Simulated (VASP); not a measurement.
# SrO (Fm-3m) in VASP: further runs, part 2 of 2

VASP 6.6.1. Earlier steps stand in the parts before.

## (4) Single point, LDA

This run uses another cell than the first one, of 16.24 Å³/atom.

File INCAR:

```
SYSTEM = SrO
ALGO     = Normal         ! electronic algorithm
EDIFF    = 1E-6           ! SCF threshold, eV
ENCUT    = 600            ! plane-wave cutoff, eV
GGA      = CA             ! functional
GGA_COMPAT= .False.      
ISIF     = 2              ! what is computed and relaxed
ISMEAR   = 0              ! smearing method
LASPH    = .True.         ! aspherical terms in the spheres
LCHARG   = .False.        ! write CHGCAR
LREAL    = .False.        ! projectors in reciprocal space
LWAVE    = .False.        ! write WAVECAR
NBANDS   = 15             ! bands
NELM     = 120            ! most SCF steps
PREC     = Accurate       ! precision mode
SIGMA    = 0.02           ! smearing width, eV
```

File KPOINTS:

```
k-points
0
Gamma
  8 8 8
  0 0 0
```

File POSCAR:

```
SrO
1.0
    0.0000000000      2.5323402340      2.5323402340
    2.5323402340      0.0000000000      2.5323402340
    2.5323402340      2.5323402340      0.0000000000
Sr O
1 1
Direct
    0.0000000000      0.0000000000      0.0000000000
    0.5000000000      0.5000000000      0.5000000000
```

Potentials or basis: VASP PAW LDA potentials, release 64 (Sr_sv, O).

Command:

```sh
$ cat potpaw_LDA.64/Sr_sv/POTCAR potpaw_LDA.64/O/POTCAR > POTCAR
$ mpirun -np 1 vasp_std > vasp.out
```

OUTCAR:

```text
SYSTEM = SrO
   EDIFF = 1E-6
   ENCUT = 600
   GGA = CA
   ISIF = 2
   ISMEAR = 0
   LASPH = .True.
   LREAL = .False.
   NELM = 120
   PREC = Accurate

 ion  position               nearest neighbor table
   1  0.000  0.000  0.000-   2 2.53   2 2.53   2 2.53   2 2.53   2 2.53   2 2.53
   2  0.500  0.500  0.500-   1 2.53   1 2.53   1 2.53   1 2.53   1 2.53   1 2.53

  LATTYP: Found a face centered cubic cell.
 ALAT       =     5.0646804680

  Lattice vectors:

 A1 = (   0.0000000000,   2.5323402340,   2.5323402340)
 A2 = (   2.5323402340,   0.0000000000,   2.5323402340)
 A3 = (   2.5323402340,   2.5323402340,   0.0000000000)

Analysis of symmetry for initial positions (statically):
=====================================================================
 Subroutine PRICEL returns:
 Original cell was already a primitive cell.

 Routine SETGRP: Setting up the symmetry group for a
 face centered cubic supercell.

 Subroutine GETGRP returns: Found 48 space group operations
 (whereof 48 operations were pure point group operations)
 out of a pool of 48 trial point group operations.

The static configuration has the point symmetry O_h .

Analysis of symmetry for dynamics (positions and initial velocities):
=====================================================================
 Subroutine PRICEL returns:
 Original cell was already a primitive cell.

 Routine SETGRP: Setting up the symmetry group for a
 face centered cubic supercell.

 Subroutine GETGRP returns: Found 48 space group operations
 (whereof 48 operations were pure point group operations)
 out of a pool of 48 trial point group operations.

The dynamic configuration has the point symmetry O_h .

 Subroutine INISYM returns: Found 48 space group operations
 (whereof 48 operations are pure point group operations),
 and found     1 'primitive' translations

----------------------------------------------------------------------------------------

[... 116 lines left out ...]
   LORBIT       =      0    0 simple, 1 ext, 2 COOP (PROOUT), +10 PAW based schemes
   GGA     = CA    functional components
   LHFCALC =     F    Hartree Fock is set to
   AEXX    =    0.0000 exact exchange contribution
   IVDW    =     0    specifies the selected vdW correction
   LEPSILON=     F    determine dielectric tensor
   LRPA    =     F    only Hartree local field effects (RPA)
 non-spin polarized calculation
 Gauss-broadening in eV      SIGMA  =   0.02
  energy-cutoff  :      600.00
  volume of cell :       32.48
 maximum number of plane-waves:      1106
 NGX is ok and might be reduce to    30

 number of electron      15.9999999 magnetization

 Free energy of the ion-electron system (eV)
  ---------------------------------------------------
  ext. energy  EPLUGINS =         0.00000000
  ---------------------------------------------------
  free energy    TOTEN  =       -13.38882347 eV

  energy without entropy =      -13.38882347  energy(sigma->0) =      -13.38882347

 E-fermi :   1.7598     XC(G=0): -10.7424

 val. band max:        1.5692262782   @ k =   0.0000   0.0000   0.0000
 cond. band min:       4.6305424734   @ k =   0.5000   0.5000   0.0000
 fundamental gap:      3.0613161953
 Fermi energy:         1.7598085019

 k-point     1 :       0.0000    0.0000    0.0000
  band No.  band energies     occupation
      1     -30.3667      2.00000
      2     -13.2488      2.00000
      3     -12.0396      2.00000
      4     -12.0396      2.00000
      5     -12.0396      2.00000
      6       1.5692      2.00000
      7       1.5692      2.00000
      8       1.5692      2.00000
      9       5.7005      0.00000
     10       7.7676      0.00000
     11       7.7676      0.00000
     12       7.7676      0.00000
     13      10.0986      0.00000
     14      10.0986      0.00000
[... 401 lines left out ...]
      2     -14.6139      2.00000
      3     -12.5111      2.00000
      4     -12.3167      2.00000
      5     -11.1285      2.00000
      6      -0.1097      2.00000
      7       0.6486      2.00000
      8       0.7516      2.00000
      9       7.9834      0.00000
     10       8.3514      0.00000
     11      11.2247      0.00000
     12      11.3167      0.00000
     13      13.6072      0.00000
     14      14.9074      0.00000
     15      15.2672      0.00000

 [... further k-points ...]
[... 5 lines left out ...]
  --------------------------------------------------------------------------------------
  -------------------------------------------------------------------------------------
  Total        0.1429028      0.1429028      0.1429028      0.0000000     -0.0000000     -0.0000000
  in kB        7.0494502      7.0494502      7.0494502      0.0000000     -0.0000000     -0.0000000
  external PRESSURE =       7.0494502 kB  Pullay stress =       0.0000000 kB

 VOLUME and BASIS-vectors are now :
 -----------------------------------------------------------------------------
  energy-cutoff  :      600.00
  volume of cell :       32.48
      direct lattice vectors                 reciprocal lattice vectors
     0.000000000  2.532340234  2.532340234    -0.197445822  0.197445822  0.197445822
     2.532340234  0.000000000  2.532340234     0.197445822 -0.197445822  0.197445822
     2.532340234  2.532340234  0.000000000     0.197445822  0.197445822 -0.197445822

 POSITION                                       TOTAL-FORCE (eV/Angst)
 -----------------------------------------------------------------------------------
      0.00000      0.00000      0.00000         0.000000      0.000000      0.000000
      2.53234      2.53234      2.53234        -0.000000     -0.000000     -0.000000
 -----------------------------------------------------------------------------------
    total drift:                                0.000000      0.000000      0.000000

  FREE ENERGIE OF THE ION-ELECTRON SYSTEM (eV)
  ---------------------------------------------------
  free  energy   TOTEN  =       -13.3888234662 eV

  energy  without entropy=      -13.3888234662  energy(sigma->0) =      -13.38882347
```

OSZICAR:

```text
N       E                     dE             d eps       ncg     rms          rms(c)
DAV:   1     0.806216166439E+02    0.80622E+02   -0.93661E+03   870   0.118E+03
DAV:   2    -0.120278560004E+02   -0.92649E+02   -0.84490E+02  1202   0.249E+02
DAV:   3    -0.155223228625E+02   -0.34945E+01   -0.34765E+01  1179   0.433E+01
DAV:   4    -0.155837560809E+02   -0.61433E-01   -0.61430E-01  1015   0.571E+00
DAV:   5    -0.155854863575E+02   -0.17303E-02   -0.17303E-02  1112   0.767E-01    0.188E+01
DAV:   6    -0.136075294676E+02    0.19780E+01   -0.62328E+00   891   0.197E+01    0.227E+01
DAV:   7    -0.134377765675E+02    0.16975E+00   -0.31756E-01  1031   0.504E+00    0.126E+01
DAV:   8    -0.133879595498E+02    0.49817E-01   -0.13234E-01  1143   0.328E+00    0.143E+00
DAV:   9    -0.133888987751E+02   -0.93923E-03   -0.56375E-03  1337   0.445E-01    0.333E-01
DAV:  10    -0.133888071913E+02    0.91584E-04   -0.18207E-04  1017   0.137E-01    0.179E-01
DAV:  11    -0.133888221004E+02   -0.14909E-04   -0.70464E-05   982   0.826E-02    0.199E-02
DAV:  12    -0.133888234412E+02   -0.13407E-05   -0.47622E-06  1038   0.180E-02    0.469E-03
DAV:  13    -0.133888234662E+02   -0.25021E-07   -0.19601E-07   498   0.453E-03
   1 F= -.13388823E+02 E0= -.13388823E+02  d E =-.242460E-43
```

Run time: 38 s. Hardware: 1 thread of Intel Xeon 8259CL, shared host; peak memory 0.16 GiB.

Results:

| Item | Value |
| --- | --- |
| Free energy | -13.3888 eV |
| Pressure | 0.7 GPa |
| Band gap on the k mesh | 3.06 eV (least direct gap 3.11 eV) |

A k mesh can miss the band edges.

## (5) Relaxation of cell and atoms, LDA

File INCAR:

```
SYSTEM = SrO
ALGO     = Normal         ! electronic algorithm
EDIFF    = 1E-7           ! SCF threshold, eV
EDIFFG   = -0.002         ! ionic threshold
ENCUT    = 600            ! plane-wave cutoff, eV
GGA      = CA             ! functional
GGA_COMPAT= .FALSE.      
IBRION   = 2              ! ionic algorithm
ISIF     = 3              ! what is computed and relaxed
ISMEAR   = 0              ! smearing method
LASPH    = .TRUE.         ! aspherical terms in the spheres
LCHARG   = .FALSE.        ! write CHGCAR
LREAL    = .FALSE.        ! projectors in reciprocal space
LWAVE    = .FALSE.        ! write WAVECAR
NELM     = 120            ! most SCF steps
NELMIN   = 4            
NSW      = 100            ! ionic steps
PREC     = Accurate       ! precision mode
SIGMA    = 0.02           ! smearing width, eV
```

File KPOINTS:

```
k-points
0
G
  8 8 8
  0 0 0
```

File POSCAR:

```
SrO
1.0
    0.0000000000      2.5650000000      2.5650000000
    2.5650000000      0.0000000000      2.5650000000
    2.5650000000      2.5650000000      0.0000000000
Sr O
1 1
Direct
    0.0000000000      0.0000000000      0.0000000000
    0.5000000000      0.5000000000      0.5000000000
```

Potentials or basis: VASP PAW LDA potentials, release 64 (Sr_sv, O).

Command:

```sh
$ cat potpaw_LDA.64/Sr_sv/POTCAR potpaw_LDA.64/O/POTCAR > POTCAR
$ mpirun -np 1 vasp_std > vasp.out
```

OUTCAR:

```text
SYSTEM = SrO
   EDIFF = 1E-7
   EDIFFG = -0.002
   ENCUT = 600
   GGA = CA
   IBRION = 2
   ISIF = 3
   ISMEAR = 0
   LASPH = .TRUE.
   LREAL = .FALSE.
   NELM = 120
   NELMIN = 4
   NSW = 100
   PREC = Accurate

 ion  position               nearest neighbor table
   1  0.000  0.000  0.000-   2 2.56   2 2.56   2 2.56   2 2.56   2 2.56   2 2.56
   2  0.500  0.500  0.500-   1 2.56   1 2.56   1 2.56   1 2.56   1 2.56   1 2.56

  LATTYP: Found a face centered cubic cell.
 ALAT       =     5.1300000000

  Lattice vectors:

 A1 = (   0.0000000000,   2.5650000000,   2.5650000000)
 A2 = (   2.5650000000,   0.0000000000,   2.5650000000)
 A3 = (   2.5650000000,   2.5650000000,   0.0000000000)

Analysis of symmetry for initial positions (statically):
=====================================================================
 Subroutine PRICEL returns:
 Original cell was already a primitive cell.

 Routine SETGRP: Setting up the symmetry group for a
 face centered cubic supercell.

 Subroutine GETGRP returns: Found 48 space group operations
 (whereof 48 operations were pure point group operations)
 out of a pool of 48 trial point group operations.

The static configuration has the point symmetry O_h .

Analysis of symmetry for dynamics (positions and initial velocities):
=====================================================================
 Subroutine PRICEL returns:
 Original cell was already a primitive cell.

 Routine SETGRP: Setting up the symmetry group for a
 face centered cubic supercell.

 Subroutine GETGRP returns: Found 48 space group operations
 (whereof 48 operations were pure point group operations)
 out of a pool of 48 trial point group operations.

The dynamic configuration has the point symmetry O_h .

 Subroutine INISYM returns: Found 48 space group operations
 (whereof 48 operations are pure point group operations),
 and found     1 'primitive' translations

----------------------------------------------------------------------------------------

                                     Primitive cell

  volume of cell :      33.7514

  direct lattice vectors                    reciprocal lattice vectors
     0.000000000  2.565000000  2.565000000    -0.194931774  0.194931774  0.194931774
     2.565000000  0.000000000  2.565000000     0.194931774 -0.194931774  0.194931774
     2.565000000  2.565000000  0.000000000     0.194931774  0.194931774 -0.194931774

  length of vectors
     3.627457787  3.627457787  3.627457787     0.337631736  0.337631736  0.337631736

  position of ions in fractional coordinates (direct lattice)
     0.000000000  0.000000000  0.000000000
     0.500000000  0.500000000  0.500000000

  ion indices of the primitive-cell ions
   primitive index   ion index
                 1           1
                 2           2

----------------------------------------------------------------------------------------

 KPOINTS: k-points

Automatic generation of k-mesh.
 Grid dimensions read from file:
 generate k-points for:    8    8    8

 Generating k-lattice:

  Cartesian coordinates                     Fractional coordinates (reciprocal lattice)
    -0.024366472  0.024366472  0.024366472     0.125000000  0.000000000  0.000000000
     0.024366472 -0.024366472  0.024366472     0.000000000  0.125000000  0.000000000
[... 48 lines left out ...]
 SYSTEM =  SrO
   PREC   = accura    normal or accurate (medium, high low for compatibility)
   ISTART =      0    job   : 0-new  1-cont  2-samecut
   ICHARG =      2    charge: 1-file 2-atom 10-const
   ISPIN  =      1    spin polarized calculation?
   LNONCOLLINEAR =      F non collinear calculations
   LSORBIT =      F    spin-orbit coupling
   LASPH  =      T    aspherical Exc in radial PAW
   ENCUT  =  600.0 eV  44.10 Ry    6.64 a.u.   7.24  7.24  7.24*2*pi/ulx,y,z
   NELM   =    120;   NELMIN=  4; NELMDL= -5     # of ELM steps
   EDIFF  = 0.1E-06   stopping-criterion for ELM
   LREAL  =      F    real-space projection
   EDIFFG = -.2E-02   stopping-criterion for IOM
   NSW    =    100    number of steps for IOM
   IBRION =      2    ionic relax: 0-MD 1-quasi-New 2-CG
   NFREE  =      1    steps in history (QN), initial steepest desc. (CG)
   ISIF   =      3    stress and relaxation
   ISYM   =      2    0-nonsym 1-usesym 2-fastsym
   POTIM  = 0.5000    time-step for ionic-motion
   TEBEG  =    0.0;   TEEND  =   0.0 temperature during run
   PSTRESS=    0.0 pullay stress
   NELECT =      16.0000    total number of electrons
   NUPDOWN=      -1.0000    fix difference up-down
   EMIN   =  10.00;   EMAX   =-10.00  energy-range for DOS
   EFERMI =   0.00;   METHOD = LEGACY
   ISMEAR =     0;   SIGMA  =   0.02  broadening in eV -4-tet -1-fermi 0-gaus
   EFERMI_NEDOS =   21; number of points for ismear=-14 and -15
   IALGO  =     38    algorithm
   IMIX   =      4    mixing-type and parameters
     AMIX     =   0.40;   BMIX     =  1.00
     AMIX_MAG =   1.60;   BMIX_MAG =  1.00
  volume/ion in A,a.u.               =      16.88       113.88
  Fermi-wavevector in a.u.,A,eV,Ry     =   1.276490  2.412217 22.169701  1.629427
  Thomas-Fermi vector in A             =   2.409143
   LORBIT       =      0    0 simple, 1 ext, 2 COOP (PROOUT), +10 PAW based schemes
   GGA     = CA    functional components
   LHFCALC =     F    Hartree Fock is set to
   AEXX    =    0.0000 exact exchange contribution
   IVDW    =     0    specifies the selected vdW correction
   LEPSILON=     F    determine dielectric tensor
   LRPA    =     F    only Hartree local field effects (RPA)
 conjugate gradient relaxation of ions
 non-spin polarized calculation
 Gauss-broadening in eV      SIGMA  =   0.02
  energy-cutoff  :      600.00
  volume of cell :       33.75
 maximum number of plane-waves:      1158
 NGX is ok and might be reduce to    30

--------------------------------------- Ionic step        1  -------------------------------------------

 number of electron      15.9999997 magnetization

 Free energy of the ion-electron system (eV)
  ---------------------------------------------------
  ext. energy  EPLUGINS =         0.00000000
  ---------------------------------------------------
  free energy    TOTEN  =       -13.38037784 eV

  energy without entropy =      -13.38037784  energy(sigma->0) =      -13.38037784

------------------------ aborting loop because EDIFF is reached ----------------------------------------

  FORCE on cell =-STRESS in cart. coord.  units (eV):
  Direction    XX          YY          ZZ          XY          YZ          ZX
  --------------------------------------------------------------------------------------
  -------------------------------------------------------------------------------------
  Total       -0.6501679     -0.6501679     -0.6501679      0.0000000      0.0000000      0.0000000
  in kB      -30.8634184    -30.8634184    -30.8634184      0.0000000      0.0000000      0.0000000
  external PRESSURE =     -30.8634184 kB  Pullay stress =       0.0000000 kB
[... 59 lines left out ...]
--------------------------------------- Ionic step        3  -------------------------------------------

 number of electron      15.9999998 magnetization

 Free energy of the ion-electron system (eV)
  ---------------------------------------------------
  ext. energy  EPLUGINS =         0.00000000
  ---------------------------------------------------
  free energy    TOTEN  =       -13.39093571 eV

  energy without entropy =      -13.39093571  energy(sigma->0) =      -13.39093571

 E-fermi :   1.6930     XC(G=0): -10.7116

 val. band max:        1.5358200446   @ k =   0.0000   0.0000   0.0000
 cond. band min:       4.6036953596   @ k =   0.5000   0.5000   0.0000
 fundamental gap:      3.0678753151
 Fermi energy:         1.6929670530

 k-point     1 :       0.0000    0.0000    0.0000
  band No.  band energies     occupation
      1     -30.4205      2.00000
      2     -13.2735      2.00000
      3     -12.1015      2.00000
      4     -12.1015      2.00000
      5     -12.1015      2.00000
      6       1.5358      2.00000
      7       1.5358      2.00000
      8       1.5358      2.00000
      9       5.6194      0.00000
     10       7.7215      0.00000
     11       7.7215      0.00000
     12       7.7215      0.00000
[... 331 lines left out ...]
 k-point    24 :      -0.3750    0.2500    0.1250
  band No.  band energies     occupation
      1     -30.2221      2.00000
      2     -14.6284      2.00000
      3     -12.5635      2.00000
      4     -12.3727      2.00000
      5     -11.1892      2.00000
      6      -0.1347      2.00000
      7       0.6212      2.00000
      8       0.7211      2.00000
      9       7.9274      0.00000
     10       8.2934      0.00000
     11      11.1356      0.00000
     12      11.2425      0.00000

 [... further k-points ...]
[... 5 lines left out ...]
  --------------------------------------------------------------------------------------
  -------------------------------------------------------------------------------------
  Total        0.0000872      0.0000872      0.0000872      0.0000000     -0.0000000      0.0000000
  in kB        0.0042740      0.0042740      0.0042740      0.0000000     -0.0000000      0.0000000
  external PRESSURE =       0.0042740 kB  Pullay stress =       0.0000000 kB
[... 17 lines left out ...]
  FREE ENERGIE OF THE ION-ELECTRON SYSTEM (eV)
  ---------------------------------------------------
  free  energy   TOTEN  =       -13.3909357100 eV

  energy  without entropy=      -13.3909357100  energy(sigma->0) =      -13.39093571

 reached required accuracy - stopping structural energy minimisation
```

It took 89 s on 1 thread of Intel Xeon 8259CL, shared host; peak memory 0.16 GiB.

Results:

* Free energy: -13.3909 eV
* Relaxed volume: 16.34 Å³/atom
* Relaxed cell: a = 3.589 Å, b = 3.589 Å, c = 3.589 Å, α = 60.00°, β = 60.00°, γ = 60.00°
* Space group after relaxing (to 0.1 Å): Fm-3m (No. 225)
* Energy gained by relaxing: 5.3 meV/atom
* Ionic steps: 3
* Pressure after relaxing: 0.0 GPa
* Band gap on the k mesh: 3.07 eV (least direct gap 3.12 eV)

Step by step:
```
step  energy change (eV)  largest force (eV/Å)  pressure (GPa)  volume (Å³)
   1              0.0000                0.0000           -3.09        33.75
   2             -0.0080                0.0000            1.67        32.19
   3             -0.0106                0.0000            0.00        32.69
```

Final structure:
```cif
data_structure
_symmetry_space_group_name_H-M 'P 1'
_symmetry_Int_Tables_number 1
_cell_length_a 3.5890
_cell_length_b 3.5890
_cell_length_c 3.5890
_cell_angle_alpha 60.000
_cell_angle_beta 60.000
_cell_angle_gamma 60.000
_cell_volume 32.69
loop_
_atom_site_label
_atom_site_type_symbol
_atom_site_fract_x
_atom_site_fract_y
_atom_site_fract_z
_atom_site_occupancy
Sr1 Sr 0.00000 0.00000 0.00000 1
O1 O 0.50000 0.50000 0.50000 1
```

A k mesh can miss the band edges.

## (6) Overview

```csv
task,cell,k mesh,smearing,gap on the mesh (eV),pressure (GPa)
single point,"a = 3.627 Å, angles 60.0°, 2 atoms",6 × 6 × 6,gaussian 0.1 eV,3.10,-3.1
single point,"a = 3.581 Å, angles 60.0°, 2 atoms",8 × 8 × 8,gaussian 0.02 eV,3.06,0.7
relaxation of cell and atoms,"relaxed from a = 3.627 Å, angles 60.0°, 2 atoms",8 × 8 × 8,gaussian 0.02 eV,3.07,0.0
```

Alike in all rows: level LDA; potentials or basis VASP PAW LDA potentials, release 64 (Sr_sv, O); no spin polarisation; cutoff (eV) 600.

Caveats: the cell stands under tension (at least some runs).

Absolute energies hang on the potentials; compare differences alone.
